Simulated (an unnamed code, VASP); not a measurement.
# Two plane-wave programs on Pd

Contents of INCAR:

```
PREC = Accurate
ENCUT = 520
EDIFF = 1E-7
ISMEAR = 0
SIGMA = 0.15
LREAL = F
LASPH = T
NELM = 60
ALGO = Fast
ISIF = 2
LWAVE = F
LCHARG = F
GGA = PE
NBANDS = 11
```

The input KPOINTS:

```
regular mesh
0
Gamma
  20 20 20
```

POSCAR

```
Pd
1.0
    0.0243112500      1.9449000000      1.9449000000
    1.9449000000      0.0243112500      1.9449000000
    1.9692112500      1.9692112500      0.0000000000
Pd
1
Direct
    0.0000000000      0.0000000000      0.0000000000
```

Input for the unnamed code:

```yaml
crystal:
  lattice:
    - [0.02431125, 1.9449, 1.9449]
    - [1.9449, 0.02431125, 1.9449]
    - [1.96921125, 1.96921125, 0.0]
  atoms:
    - { symbol: Pd, position: [0.0, 0.0, 0.0] }
basis:
  ecutwfc: 420
kpoints:
  mp_grid: { grid: [20, 20, 20] }
hamiltonian:
  xc: pbe
scf:
  occupations: { method: gaussian, width: 0.15 }
output:
  forces: true
  stress: true
  eigenvalues: true
```

Change from the starting cell: strain +0.0250 x Voigt [0, 0, 0, 0, 0, 1], atoms carried along.

Alike in both runs: task single point; functional PBE; k mesh 20 × 20 × 20; occupations gaussian, width 0.15 eV; no spin polarisation.

|  | VASP | unnamed code |
| --- | --- | --- |
| version | VASP 6.6.1 | unnamed code |
| potentials or method | VASP PAW PBE potentials, release 64 (Pd) | scalar-relativistic, plane waves, PAW |
| plane-wave cutoff (eV) | 520 | 420 |
| valence electrons in the cell | 10 | 18 |

|  | VASP | unnamed code | unnamed code less VASP |
| --- | --- | --- | --- |
| gap on the k mesh at the Fermi level (eV) | none | none | - |
| pressure (GPa) | 7.5 | 7.8 | +0.30 |
| traceless stress, the component that is largest in VASP (GPa) | -2.04 | -2.04 | -0.008 |

A gap of «none» marks a metal or a gap that the smearing closes. VASP's potentials hold 10 valence electrons a cell and the unnamed code's 18, so a difference there can come from the potentials and not from the codes.

How long it took:

- unnamed code: 13 s of wall time on 1 thread of an Arm Neoverse V1, started by `dft run input.yaml --threads 1 --pin off --max-ram 2560MiB --backend cpu --events-out ev --progress --plain --runs-dir out`.

Each time is that of a single run on a shared host, so it is rough. A run may also have computed things that aren't shown. The unnamed code was a development build.
